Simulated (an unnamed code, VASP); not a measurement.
# AlP in VASP and in the unnamed code

The input INCAR:

```
SYSTEM = AlP
PREC     = Accurate       ! precision mode
ENCUT    = 500            ! plane-wave cutoff, eV
EDIFF    = 1E-6           ! SCF threshold, eV
ISMEAR   = -1             ! smearing method
SIGMA    = 0.05           ! smearing width, eV
LREAL    = .False.        ! projectors in reciprocal space
LASPH    = .True.         ! aspherical terms in the spheres
NELM     = 120            ! most SCF steps
ALGO     = Normal         ! electronic algorithm
ISIF     = 2              ! what is computed and relaxed
LWAVE    = .False.        ! write WAVECAR
LCHARG   = .False.        ! write CHGCAR
GGA      = PS             ! functional
NBANDS   = 11             ! bands
GGA_COMPAT= .False.
```

Contents of KPOINTS:

```
Automatic mesh
0
Gamma
  6 6 6
  0 0 0
```

POSCAR

```
AlP
1.0
    0.0000000000      2.7255000000      2.7255000000
    2.7255000000      0.0000000000      2.7255000000
    2.7255000000      2.7255000000      0.0000000000
P Al
1 1
Direct
    0.7500000000      0.7500000000      0.7500000000
    0.0000000000      0.0000000000      0.0000000000
```

input.yaml

```yaml
crystal:
  lattice:
    - [0.0, 2.7255, 2.7255]
    - [2.7255, 0.0, 2.7255]
    - [2.7255, 2.7255, 0.0]
  atoms:
    - { symbol: P, position: [0.75, 0.75, 0.75] }
    - { symbol: Al, position: [0.0, 0.0, 0.0] }
kpoints:
  mp_grid: { grid: [6, 6, 6] }
scf:
  occupations: { method: fermi_dirac, width: 0.05 }
hamiltonian:
  xc: pbesol
  pseudopotentials: { kind: all_electron, datasets: crystal }
output:
  forces: true
  stress: true
  eigenvalues: true
```

Alike in both runs: task single point; functional PBEsol; k mesh 6 × 6 × 6; occupations fermi-dirac, width 0.05 eV; no spin polarisation.

```csv
,VASP,unnamed code
version,VASP 6.6.1,unnamed code
potentials or method,"VASP PAW PBE potentials, release 64 (P, Al), cutoff 500 eV",all-electron PAW datasets made for the crystal
```

|  | VASP | unnamed code | unnamed code less VASP |
| --- | --- | --- | --- |
| gap on the k mesh at the Fermi level (eV) | 1.42 | 1.43 | +0.003 |
| least direct gap on the mesh (eV) | 3.24 | 3.23 | -0.009 |
| pressure (GPa) | 1.0 | 0.9 | -0.10 |

VASP's potentials were made for PBE, not for PBEsol. The unnamed code ran all-electron here, and VASP with PAW potentials.

How long it took:

- unnamed code: 1.5 s of wall time on 2 threads of an AMD EPYC 7R13 (Zen 3), started by `dft run input.yaml --threads 2 --pin off --max-ram 8192MiB --backend cpu --events-out ev --progress --plain --runs-dir out`.

Each run was timed once on a shared host, so it is rough. A time includes anything else that the run computed. The unnamed code was a development build. These times show the scale of the cost.
